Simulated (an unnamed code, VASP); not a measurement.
**TiAl3H in VASP and in the unnamed code**

File INCAR:

```
SYSTEM = TiAl3H
PREC = Accurate
ENCUT = 520
EDIFF = 1E-6
ISMEAR = 0
SIGMA = 0.1
LREAL = .False.
LASPH = .True.
NELM = 100
ALGO = Normal
ISIF = 2
LWAVE = .False.
LCHARG = .False.
LDIPOL = .True.
IDIPOL = 3
DIPOL = 0.5 0.5 0.310
GGA = CA
NBANDS = 33
```

File KPOINTS:

```
regular mesh
0
Gamma
  6 6 1
  0 0 0
```

POSCAR

```
TiAl3H
1.0
    5.0133158832      0.0000000000      0.0000000000
    2.1650041019      4.5217356605      0.0000000000
    0.0000000000      0.0000000000     22.0677223531
Al Ti H
6 2 2
Direct
    0.5000000000      0.0000000000      0.1812602105
    0.0000000000      0.5000000000      0.1812602105
    0.0000000000      0.0000000000      0.2418017965
    0.0000000000      0.5000000000      0.3061179612
    0.5000000000      0.0000000000      0.3061179612
    0.5000000000      0.5000000000      0.3655892631
    0.5000000000      0.5000000000      0.2418017965
    0.0000000000      0.0000000000      0.3624433202
    0.0000000000     -0.1177863142      0.4584851210
    0.0000000000      0.1177863142      0.4584851210
```

Input for the unnamed code:

```yaml
crystal:
  lattice:
    - [5.0133158832, 0.0, 0.0]
    - [2.1650041019, 4.5217356605, 0.0]
    - [0.0, 0.0, 22.0677223531]
  atoms:
    - { symbol: Al, position: [0.5, 0.0, 0.1812602105] }
    - { symbol: Al, position: [0.0, 0.5, 0.1812602105] }
    - { symbol: Ti, position: [0.5, 0.5, 0.2418017965] }
    - { symbol: Al, position: [0.0, 0.0, 0.2418017965] }
    - { symbol: Al, position: [0.0, 0.5, 0.3061179612] }
    - { symbol: Al, position: [0.5, 0.0, 0.3061179612] }
    - { symbol: Ti, position: [0.0, 0.0, 0.3624433202] }
    - { symbol: Al, position: [0.5, 0.5, 0.3655892631] }
    - { symbol: H, position: [0.0, -0.1177863142, 0.458485121] }
    - { symbol: H, position: [0.0, 0.1177863142, 0.458485121] }
basis:
  ecutwfc: 420
kpoints:
  mp_grid: { grid: [6, 6, 1] }
hamiltonian:
  xc: lda
  pseudopotentials: { kind: paw, paw: { folder: soft_1 } }
scf:
  occupations: { method: gaussian, width: 0.1 }
output:
  forces: true
  eigenvalues: true
efield:
  axis: 3
  dipole_correction: true
  ramp_width: 0.04
```

Alike in both runs: task single point; functional LDA; k mesh 6 × 6 × 1; occupations gaussian, width 0.1 eV; no spin polarisation.

|  | VASP | unnamed code |
| --- | --- | --- |
| version | VASP 6.6.1 | unnamed code |
| potentials or method | VASP PAW LDA potentials, release 64 (Al, Ti_sv, H) | scalar-relativistic, plane waves, PAW |
| plane-wave cutoff (eV) | 520 | 420 |
| valence electrons in the cell | 44 | 44 |

```tsv
	VASP	unnamed code	unnamed code less VASP
gap on the k mesh at the Fermi level (eV)	none	none	-
rms of the force components (eV/Å)	0.778	0.778	+0.0005
```

The unnamed code warns that its potentials were made for another functional, while VASP's fit it. LDA's correlation is that of Perdew and Zunger in VASP and of Perdew and Wang (1992) in the unnamed code. A gap of «none» marks a metal or a gap that the smearing closes.

Time and hardware:

- unnamed code: 32 s of wall time on 1 thread of an Arm Neoverse V1, started by `dft run input.yaml --threads 1 --pin off --max-ram 3072MiB --backend cpu --events-out ev --progress --plain --runs-dir out`.

Each time is that of a single run on a shared host, so it is rough. A run may also have computed things that aren't shown. The unnamed code was a development build.
